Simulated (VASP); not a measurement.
Set up this calculation in VASP 6.6.1, as the native input.

```yaml
Task: single point
Functional: PBEsol
Potentials_or_basis: VASP PAW PBE potentials, release 64 (Ti_sv, Al)
Cutoff: 520 eV
k_mesh: 10 × 10 × 6
Occupations: gaussian, width 0.15 eV
Spin: no spin polarisation
Dipole_correction: no
Further_INCAR_settings: ALGO = Fast; EDIFF = 1e-07; NBANDS = 36
```

The structure of Ti3Al5 lies in POSCAR:

```
Ti3Al5
1.0
    4.0774598760      0.0000000000      0.0000000000
    0.0000000000      4.0774598760      0.0000000000
    0.0000000000      0.0000000000      8.0894628306
Ti Al
3 5
Direct
    0.0000000000      0.0000000000      0.5000000000
    0.5000000000      0.5000000000      0.0000000000
    0.5000000000      0.5000000000      0.5000000000
    0.0000000000      0.5000000000      0.2523516174
    0.0000000000      0.5000000000      0.7476483826
    0.5000000000      0.0000000000      0.2523516174
    0.5000000000      0.0000000000      0.7476483826
    0.0000000000      0.0000000000      0.0000000000
```

This cell differs from its parent crystal: strain +0.050 along x and y, -0.025 along z.

One way to write it, as run:

INCAR

```
ALGO = Fast
EDIFF = 1E-7
ENCUT = 520
GGA = PS
ISIF = 2
ISMEAR = 0
LASPH = True
LCHARG = False
LREAL = False
LWAVE = False
NBANDS = 36
NELM = 60
PREC = Accurate
SIGMA = 0.15
```

KPOINTS

```
k-points
0
Gamma
  10 10 6
```

Potentials or basis: VASP PAW PBE potentials, release 64 (Ti_sv, Al).

Run with:

```bash
$ cat potpaw_PBE.64/Ti_sv/POTCAR potpaw_PBE.64/Al/POTCAR > POTCAR
$ mpirun -np 1 vasp_std > vasp.out
```

Results of the run:

The pressure is -7.0 GPa and the largest force is 0.125 eV/Å. The band gap on the k mesh is zero (an odd number of electrons rules out a gap without spin polarisation).

Caveat: the cell differs from its parent crystal (strain +0.050 along x and y, -0.025 along z); the stress differs along the axes, from -9 to -2 GPa; the PAW data sets were made with another functional, which shifts forces and pressure a little.

Run time: 9.8 min on 1 thread of AMD EPYC 9R45 96-Core Processor (Zen 5) (shared host), peak memory 0.41 GiB.
